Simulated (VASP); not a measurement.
# SiC (P6_3mc) in VASP: notebook

SiC is run at these levels: r2SCAN; tasks: relaxation of the atoms, single point.

All numbers are computed with VASP 6.6.1; they aren't measurements. Logs are shortened: lines on timing, memory, paths and dates and some standing lists are left out, and cuts for length are marked.

**1. The cell of the first run**

It takes space group P6_3mc (No. 186, hexagonal). Conventional cell: a = 3.075 Å, b = 3.075 Å, c = 5.149 Å, α = 90.00°, β = 90.00°, γ = 120.00°. Within 2.5 Å of Si (site symmetry 3m) lie 4 C at 1.89 to 1.94 Å. Within 2.5 Å of C (site symmetry 3m) lie 4 Si at 1.89 to 1.94 Å.

**2. Relaxation of the atoms, r2SCAN (strain along c alone, the other axes held: +2.0 %)**

Contents of POSCAR:

```
SiC
1.0
    3.0752975751      0.0000000000      0.0000000000
   -1.5376487876      2.6632858243      0.0000000000
    0.0000000000      0.0000000000      5.1493078206
Si C
2 2
Direct
    0.3333333333      0.6666666667      0.4996013827
    0.6666666667      0.3333333333      0.9996013827
    0.3333333333      0.6666666667      0.8753986173
    0.6666666667      0.3333333333      0.3753986173
```

Contents of INCAR.step1:

```
SYSTEM = SiC
ALGO = Normal
EDIFF = 1E-4
ENCUT = 520
GGA = PE
ISMEAR = 0
LASPH = .True.
LCHARG = .False.
LREAL = .False.
LWAVE = .True.
NELM = 60
PREC = Accurate
SIGMA = 0.02
```

Contents of INCAR.step2:

```
SYSTEM = SiC
ALGO = Normal
EDIFF = 1E-6
EDIFFG = -0.008
ENCUT = 520
IBRION = 2
ISIF = 2
ISMEAR = 0
ISTART = 1
LASPH = .True.
LCHARG = .False.
LMIXTAU = .True.
LREAL = .False.
LWAVE = .False.
METAGGA = R2SCAN
NELM = 60
NSW = 60
PREC = Accurate
SIGMA = 0.02
```

Contents of KPOINTS:

```
k-points
0
Gamma
  12 12 6
  0 0 0
```

Potentials or basis: VASP PAW PBE potentials, release 64 (Si, C).

Launch:

```
> cat potpaw_PBE.64/Si/POTCAR potpaw_PBE.64/C/POTCAR > POTCAR
> cp INCAR.step1 INCAR
> mpirun -np 1 vasp_std > vasp.out
> cp INCAR.step2 INCAR
> mpirun -np 1 vasp_std > vasp.out
```

OUTCAR:

```text
SYSTEM = SiC
   EDIFF = 1E-6
   EDIFFG = -0.008
   ENCUT = 520
   IBRION = 2
   ISIF = 2
   ISMEAR = 0
   ISTART = 1
   LASPH = .True.
   LREAL = .False.
   METAGGA = R2SCAN
   NELM = 60
   NSW = 60
   PREC = Accurate

 ion  position               nearest neighbor table
   1  0.333  0.667  0.500-   4 1.89   4 1.89   4 1.89   3 1.94   2 3.13   2 3.13   2 3.13   2 3.13
                             2 3.13   2 3.13
   2  0.667  0.333  1.000-   3 1.89   3 1.89   3 1.89   4 1.94   1 3.13   1 3.13   1 3.13   1 3.13
                             1 3.13   1 3.13
   3  0.333  0.667  0.875-   2 1.89   2 1.89   2 1.89   1 1.94
   4  0.667  0.333  0.375-   1 1.89   1 1.89   1 1.89   2 1.94

  LATTYP: Found a hexagonal cell.
 ALAT       =     3.0752975751
 C/A-ratio  =     1.6744096124

  Lattice vectors:

 A1 = (   3.0752975751,   0.0000000000,   0.0000000000)
 A2 = (  -1.5376487876,   2.6632858243,   0.0000000000)
 A3 = (   0.0000000000,   0.0000000000,   5.1493078206)

Analysis of symmetry for initial positions (statically):
=====================================================================
 Subroutine PRICEL returns:
 Original cell was already a primitive cell.

 Routine SETGRP: Setting up the symmetry group for a
 hexagonal supercell.

 Subroutine GETGRP returns: Found 12 space group operations
 (whereof  6 operations were pure point group operations)
 out of a pool of 24 trial point group operations.

The static configuration has the point symmetry C_3v.
 The point group associated with its full space group is C_6v.

Analysis of symmetry for dynamics (positions and initial velocities):
=====================================================================
 Subroutine PRICEL returns:
 Original cell was already a primitive cell.

 Routine SETGRP: Setting up the symmetry group for a
 hexagonal supercell.

 Subroutine GETGRP returns: Found 12 space group operations
 (whereof  6 operations were pure point group operations)
 out of a pool of 24 trial point group operations.

The dynamic configuration has the point symmetry C_3v.
 The point group associated with its full space group is C_6v.

 Subroutine INISYM returns: Found 12 space group operations
 (whereof  6 operations are pure point group operations),
 and found     1 'primitive' translations

----------------------------------------------------------------------------------------

                                     Primitive cell

  volume of cell :      42.1749

  direct lattice vectors                    reciprocal lattice vectors
     3.075297575  0.000000000  0.000000000     0.325171784  0.187738017  0.000000000
    -1.537648788  2.663285824  0.000000000     0.000000000  0.375476034  0.000000000
     0.000000000  0.000000000  5.149307821     0.000000000  0.000000000  0.194200859

  length of vectors
     3.075297575  3.075297575  5.149307821     0.375476034  0.375476034  0.194200859

  position of ions in fractional coordinates (direct lattice)
     0.333333333  0.666666667  0.499601383
     0.666666667  0.333333333  0.999601383
     0.333333333  0.666666667  0.875398617
     0.666666667  0.333333333  0.375398617

  ion indices of the primitive-cell ions
   primitive index   ion index
                 1           1
                 2           2
                 3           3
                 4           4

----------------------------------------------------------------------------------------

 KPOINTS: k-points

Automatic generation of k-mesh.
 Grid dimensions read from file:
 generate k-points for:   12   12    6

 Generating k-lattice:

  Cartesian coordinates                     Fractional coordinates (reciprocal lattice)
     0.027097649  0.015644835  0.000000000     0.083333333  0.000000000  0.000000000
     0.000000000  0.031289670  0.000000000     0.000000000  0.083333333  0.000000000
     0.000000000  0.000000000  0.032366810     0.000000000  0.000000000  0.166666667

  Length of vectors
     0.031289670  0.031289670  0.032366810

  Shift w.r.t. Gamma in fractional coordinates (k-lattice)
     0.000000000  0.000000000  0.000000000

 Subroutine IBZKPT returns following result:
 ===========================================

 Found     76 irreducible k-points:

 Following reciprocal coordinates:
            Coordinates               Weight
  0.000000  0.000000  0.000000      1.000000
  0.083333  0.000000  0.000000      6.000000
  0.166667  0.000000  0.000000      6.000000
  0.250000  0.000000  0.000000      6.000000
  0.333333  0.000000  0.000000      6.000000
  0.416667  0.000000  0.000000      6.000000
[... 16 lines left out ...]
  0.250000  0.000000  0.166667     12.000000
  0.333333  0.000000  0.166667     12.000000
 [... further k-points ...]
   k-points           NKPTS =     76   k-points in BZ     NKDIM =     76   number of bands    NBANDS=     12
   number of dos      NEDOS =    301   number of ions     NIONS =      4
   total plane-waves  NPLWV =  23040
   dimension x,y,z NGX =    24 NGY =   24 NGZ =   40
   dimension x,y,z NGXF=    48 NGYF=   48 NGZF=   80
   ions per type =               2   2
   NGX,Y,Z   is equivalent  to a cutoff of  12.97, 12.97, 12.91 a.u.
   NGXF,Y,Z  is equivalent  to a cutoff of  25.95, 25.95, 25.83 a.u.
 SYSTEM =  SiC
   PREC   = accura    normal or accurate (medium, high low for compatibility)
   ISTART =      1    job   : 0-new  1-cont  2-samecut
   ICHARG =      0    charge: 1-file 2-atom 10-const
   ISPIN  =      1    spin polarized calculation?
   LNONCOLLINEAR =      F non collinear calculations
   LSORBIT =      F    spin-orbit coupling
   LASPH  =      T    aspherical Exc in radial PAW
   ENCUT  =  520.0 eV  38.22 Ry    6.18 a.u.   5.72  5.72  9.57*2*pi/ulx,y,z
   NELM   =     60;   NELMIN=  2; NELMDL=  0     # of ELM steps
   EDIFF  = 0.1E-05   stopping-criterion for ELM
   LREAL  =      F    real-space projection
   EDIFFG = -.8E-02   stopping-criterion for IOM
   NSW    =     60    number of steps for IOM
   IBRION =      2    ionic relax: 0-MD 1-quasi-New 2-CG
   NFREE  =      1    steps in history (QN), initial steepest desc. (CG)
   ISIF   =      2    stress and relaxation
   ISYM   =      2    0-nonsym 1-usesym 2-fastsym
   POTIM  = 0.5000    time-step for ionic-motion
   TEBEG  =    0.0;   TEEND  =   0.0 temperature during run
   PSTRESS=    0.0 pullay stress
   NELECT =      16.0000    total number of electrons
   NUPDOWN=      -1.0000    fix difference up-down
   EMIN   =  10.00;   EMAX   =-10.00  energy-range for DOS
   EFERMI =   0.00;   METHOD = LEGACY
   ISMEAR =     0;   SIGMA  =   0.02  broadening in eV -4-tet -1-fermi 0-gaus
   EFERMI_NEDOS =   21; number of points for ismear=-14 and -15
   IALGO  =     38    algorithm
   IMIX   =      4    mixing-type and parameters
     AMIX     =   0.40;   BMIX     =  1.00
     AMIX_MAG =   1.60;   BMIX_MAG =  1.00
  volume/ion in A,a.u.               =      10.54        71.15
  Fermi-wavevector in a.u.,A,eV,Ry     =   1.185123  2.239558 19.109620  1.404517
  Thomas-Fermi vector in A             =   2.321324
   LORBIT       =      0    0 simple, 1 ext, 2 COOP (PROOUT), +10 PAW based schemes
   METAGGA = R2SCAN    functional components
   LHFCALC =     F    Hartree Fock is set to
   AEXX    =    0.0000 exact exchange contribution
   IVDW    =     0    specifies the selected vdW correction
   LEPSILON=     F    determine dielectric tensor
   LRPA    =     F    only Hartree local field effects (RPA)
 conjugate gradient relaxation of ions
 non-spin polarized calculation
 Gauss-broadening in eV      SIGMA  =   0.02
  energy-cutoff  :      520.00
  volume of cell :       42.17
 maximum number of plane-waves:      1172
 NGX is ok and might be reduce to    24

--------------------------------------- Ionic step        1  -------------------------------------------

 number of electron      15.9999998 magnetization

 Free energy of the ion-electron system (eV)
  ---------------------------------------------------
  ext. energy  EPLUGINS =         0.00000000
  ---------------------------------------------------
  free energy    TOTEN  =       -38.60741517 eV

  energy without entropy =      -38.60741517  energy(sigma->0) =      -38.60741517

------------------------ aborting loop because EDIFF is reached ----------------------------------------

  FORCE on cell =-STRESS in cart. coord.  units (eV):
  Direction    XX          YY          ZZ          XY          YZ          ZX
  --------------------------------------------------------------------------------------
  -------------------------------------------------------------------------------------
  Total       -0.1952692     -0.1952692     -3.0181379      0.0000000      0.0000000      0.0000000
  in kB       -7.4180619     -7.4180619   -114.6557628      0.0000000      0.0000000      0.0000000
  external PRESSURE =     -43.1639622 kB  Pullay stress =       0.0000000 kB
[... 61 lines left out ...]
  energy  without entropy=      -38.6080347345  energy(sigma->0) =      -38.60803473

--------------------------------------- Ionic step        3  -------------------------------------------

 number of electron      15.9999998 magnetization

 Free energy of the ion-electron system (eV)
  ---------------------------------------------------
  ext. energy  EPLUGINS =         0.00000000
  ---------------------------------------------------
  free energy    TOTEN  =       -38.60841550 eV

  energy without entropy =      -38.60841550  energy(sigma->0) =      -38.60841550

 E-fermi :   8.0745     XC(G=0): -11.8424

 val. band max:        7.9702310962   @ k =   0.0000   0.0000   0.0000
 cond. band min:      10.5222535444   @ k =   0.3333   0.3333   0.0000
 fundamental gap:      2.5520224482
 Fermi energy:         8.0745272514

 k-point     1 :       0.0000    0.0000    0.0000
  band No.  band energies     occupation
      1      -8.2717      2.00000
      2      -4.8676      2.00000
      3      -1.0118      2.00000
      4       6.6886      2.00000
      5       6.6886      2.00000
      6       7.6843      2.00000
      7       7.9702      2.00000
      8       7.9702      2.00000
      9      13.4539      0.00000
     10      14.1048      0.00000
     11      15.1584      0.00000
     12      15.1584      0.00000
[... 331 lines left out ...]
 k-point    24 :       0.3333    0.0000    0.1667
  band No.  band energies     occupation
      1      -6.2394      2.00000
      2      -3.8002      2.00000
      3       0.4173      2.00000
      4       2.1405      2.00000
      5       2.9445      2.00000
      6       5.0903      2.00000
      7       6.2290      2.00000
      8       6.7871      2.00000
      9      11.8092      0.00000
     10      12.7820      0.00000
     11      15.0704      0.00000
     12      16.2677      0.00000

 [... further k-points ...]

------------------------ aborting loop because EDIFF is reached ----------------------------------------

  FORCE on cell =-STRESS in cart. coord.  units (eV):
  Direction    XX          YY          ZZ          XY          YZ          ZX
  --------------------------------------------------------------------------------------
  -------------------------------------------------------------------------------------
  Total       -0.2601463     -0.2601463     -2.9449123      0.0000000      0.0000000      0.0000000
  in kB       -9.8826730     -9.8826730   -111.8740014      0.0000000      0.0000000      0.0000000
  external PRESSURE =     -43.8797824 kB  Pullay stress =       0.0000000 kB
[... 19 lines left out ...]
  FREE ENERGIE OF THE ION-ELECTRON SYSTEM (eV)
  ---------------------------------------------------
  free  energy   TOTEN  =       -38.6084155042 eV

  energy  without entropy=      -38.6084155042  energy(sigma->0) =      -38.60841550

 reached required accuracy - stopping structural energy minimisation
```

Wall time 2.4 min (1 thread of AMD EPYC 9R45 (Zen 5), shared host); peak memory 0.15 GiB.

What came out:

* Free energy: -38.6084 eV
* Energy gained by relaxing: 0.3 meV/atom
* Ionic steps: 3
* Pressure after relaxing: -4.4 GPa
* Band gap on the k mesh: 2.55 eV (least direct gap 4.60 eV)

The path:
```csv
step,energy change (eV),largest force (eV/Å),pressure (GPa)
1,0.0000,0.1293,-4.32
2,-0.0006,0.0810,-4.43
3,-0.0010,0.0010,-4.39
```

Final structure:
```yaml
crystal:
  lattice:
    - [3.07530, 0.00000, 0.00000]
    - [-1.53765, 2.66329, 0.00000]
    - [0.00000, 0.00000, 5.14931]
  atoms:
    - { symbol: Si, position: [0.33333, 0.66667, 0.50035] }
    - { symbol: Si, position: [0.66667, 0.33333, 0.00035] }
    - { symbol: C, position: [0.33333, 0.66667, 0.87465] }
    - { symbol: C, position: [0.66667, 0.33333, 0.37465] }
```

Levels at points of the mesh, in eV from the valence-band top:
| k point | band 5 | band 6 | band 7 | band 8 | band 9 | band 10 | band 11 | band 12 |
| --- | --- | --- | --- | --- | --- | --- | --- | --- |
| (0.00, 0.00, 0.00) | -1.28 | -0.29 | 0.00 | 0.00 | 5.48 | 6.13 | 7.19 | 7.19 |
| (0.50, 0.00, 0.00) | -5.59 | -3.37 | -3.36 | -1.30 | 3.30 | 4.45 | 7.27 | 7.57 |
| (0.00, 0.00, 0.50) | -0.69 | -0.69 | -0.69 | -0.69 | 6.51 | 6.51 | 7.88 | 7.88 |
| (0.50, 0.00, 0.50) | -2.57 | -2.57 | -2.51 | -2.51 | 3.55 | 3.55 | 5.61 | 5.61 |

Caveat: the cell differs from its parent crystal (strain along c alone, the other axes held: +2.0 %); the PAW data sets were made with another functional, which shifts forces and pressure a little. A k mesh can miss the band edges.

**3. Relaxation of the atoms, r2SCAN (strain along c alone, the other axes held: -4.0 %)**

Contents of POSCAR:

```
SiC
1.0
    3.0752975751      0.0000000000      0.0000000000
   -1.5376487876      2.6632858243      0.0000000000
    0.0000000000      0.0000000000      4.8464073605
Si C
2 2
Direct
    0.3333333333      0.6666666667      0.4984956105
    0.6666666667      0.3333333333      0.9984956105
    0.3333333333      0.6666666667      0.8765043895
    0.6666666667      0.3333333333      0.3765043895
```

Contents of INCAR.step1:

```
ALGO = Normal
EDIFF = 1E-4
ENCUT = 520
GGA = PE
ISMEAR = 0
LASPH = True
LCHARG = False
LREAL = False
LWAVE = True
NELM = 80
PREC = Accurate
SIGMA = 0.02
```

Contents of INCAR.step2:

```
ALGO = Normal
EDIFF = 1E-6
EDIFFG = -0.008
ENCUT = 520
IBRION = 2
ISIF = 2
ISMEAR = 0
ISTART = 1
LASPH = True
LCHARG = False
LMIXTAU = True
LREAL = False
LWAVE = False
METAGGA = R2SCAN
NELM = 80
NSW = 60
PREC = Accurate
SIGMA = 0.02
```

Contents of KPOINTS:

```
k-points
0
Gamma
  12 12 6
```

Potentials or basis: VASP PAW PBE potentials, release 64 (Si, C).

Launch:

```
> cat potpaw_PBE.64/Si/POTCAR potpaw_PBE.64/C/POTCAR > POTCAR
> cp INCAR.step1 INCAR
> mpirun -np 1 vasp_std > vasp.out
> cp INCAR.step2 INCAR
> mpirun -np 1 vasp_std > vasp.out
```

It took 3.2 min on 1 thread of Intel Xeon Platinum 8259CL at 2.50GHz (Skylake/Cascade Lake), shared host; peak memory 0.17 GiB.

Results (log left out):

```yaml
Free_energy: -38.5140 eV
Energy_gained_by_relaxing: 1.1 meV/atom
Ionic_steps: 3
Pressure_after_relaxing: 9.8 GPa
Band_gap_on_the_k_mesh: 2.63 eV (least direct gap 4.22 eV)
```

Stress tensor (GPa, compression positive):
```
 2.32  0.00  0.00
 0.00  2.32  0.00
 0.00  0.00 24.61
```

The path:
```csv
step,energy change (eV),largest force (eV/Å),pressure (GPa)
1,0.0000,0.3135,9.98
2,0.0007,0.3223,9.56
3,-0.0044,0.0004,9.75
```

Final structure:
```
CELL_PARAMETERS angstrom
3.07530 0.00000 0.00000
-1.53765 2.66329 0.00000
0.00000 0.00000 4.84641
ATOMIC_POSITIONS crystal
Si 0.33333 0.66667 0.49701
Si 0.66667 0.33333 0.99701
C 0.33333 0.66667 0.87799
C 0.66667 0.33333 0.37799
```

Levels at points of the mesh, in eV from the valence-band top:
| k point | band 5 | band 6 | band 7 | band 8 | band 9 | band 10 | band 11 | band 12 |
| --- | --- | --- | --- | --- | --- | --- | --- | --- |
| (0.00, 0.00, 0.00) | -1.92 | -0.31 | -0.31 | 0.00 | 4.85 | 6.89 | 6.89 | 7.42 |
| (0.50, 0.00, 0.00) | -5.94 | -4.02 | -3.62 | -1.46 | 2.76 | 4.86 | 7.54 | 7.56 |
| (0.00, 0.00, 0.50) | -1.18 | -1.18 | -1.18 | -1.18 | 6.17 | 6.17 | 7.60 | 7.60 |
| (0.50, 0.00, 0.50) | -2.98 | -2.98 | -2.42 | -2.42 | 3.72 | 3.72 | 5.96 | 5.96 |

Caveat: the cell differs from its parent crystal (strain along c alone, the other axes held: -4.0 %); the PAW data sets were made with another functional, which shifts forces and pressure a little.

(Part 1 of 2 ends here.)
